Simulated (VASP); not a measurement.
Input of a VASP 6.6.1 run:

The input INCAR:

```
PREC     = Accurate       # precision mode
ENCUT    = 650            # plane-wave cutoff, eV
EDIFF    = 1E-6           # SCF threshold, eV
ISMEAR   = -1             # smearing method
SIGMA    = 0.05           # smearing width, eV
LREAL    = False          # projectors in reciprocal space
LASPH    = True           # aspherical terms in the spheres
NELM     = 120            # most SCF steps
ALGO     = Normal         # electronic algorithm
ISIF     = 2              # what is computed and relaxed
LWAVE    = False          # write WAVECAR
LCHARG   = False          # write CHGCAR
GGA      = PS             # functional
IVDW     = 12             # dispersion correction
ISYM     = 0            
NBANDS   = 57             # bands
GGA_COMPAT= False
```

KPOINTS

```
Automatic mesh
0
Gamma
  1 1 1
  0.25 0.25 0.25
```

POSCAR

```
LiZnSi2P4
1.0
    5.3523140000     -0.0000260000     -0.0000070000
   -0.0000260000      5.3523140000     -0.0000070000
   -0.0000130000     -0.0000130000     10.4451820000
Zn Li Si P
2 2 4 8
Direct
    0.9990850000      0.9877660000      0.9979860000
    0.5017560000      0.9926480000      0.7495930000
    0.9934190000      0.5056860000      0.2529490000
    0.5055930000      0.4911220000      0.5050690000
    0.0048570000      0.9974110000      0.4998430000
    0.4917020000      0.9967350000      0.2490600000
    0.5176550000      0.5009980000      0.9978390000
    0.9936660000      0.4893440000      0.7524190000
    0.2630690000      0.2509250000      0.1229560000
    0.2266950000      0.2545970000      0.6230350000
    0.7212120000      0.7539520000      0.1236100000
    0.7486820000      0.2281240000      0.3772490000
    0.2491330000      0.7699810000      0.3743870000
    0.2560260000      0.7354150000      0.8745690000
    0.7676830000      0.7619020000      0.6254590000
    0.7536800000      0.2712020000      0.8771470000
```

Potentials or basis: VASP PAW PBE potentials, release 64 (Zn, Li_sv, Si, P).

Run with:

```bash
$ cat potpaw_PBE.64/Zn/POTCAR potpaw_PBE.64/Li_sv/POTCAR potpaw_PBE.64/Si/POTCAR potpaw_PBE.64/P/POTCAR > POTCAR
$ mpirun -np 1 vasp_std > vasp.out
```

Question: Predict the pressure.

Answer: -0.9 GPa.

Question: What does it give for the band gap on the k mesh?

Answer: 0.13 eV.

Stress tensor (GPa, compression positive):
```
-1.33  0.27 -1.71
 0.27 -0.81  0.67
-1.71  0.67 -0.53
```

Caveat: the k points lie up to 0.59 Å⁻¹ apart; three body term missing; the PAW data sets were made with another functional, which shifts forces and pressure a little.

Run time: the PBEsol+D3(BJ) single point behind this (16 atoms in its input) took 4.1 min of wall time on one MPI rank of Intel Xeon (Emerald Rapids). The host was shared with other jobs, which can slow a run.
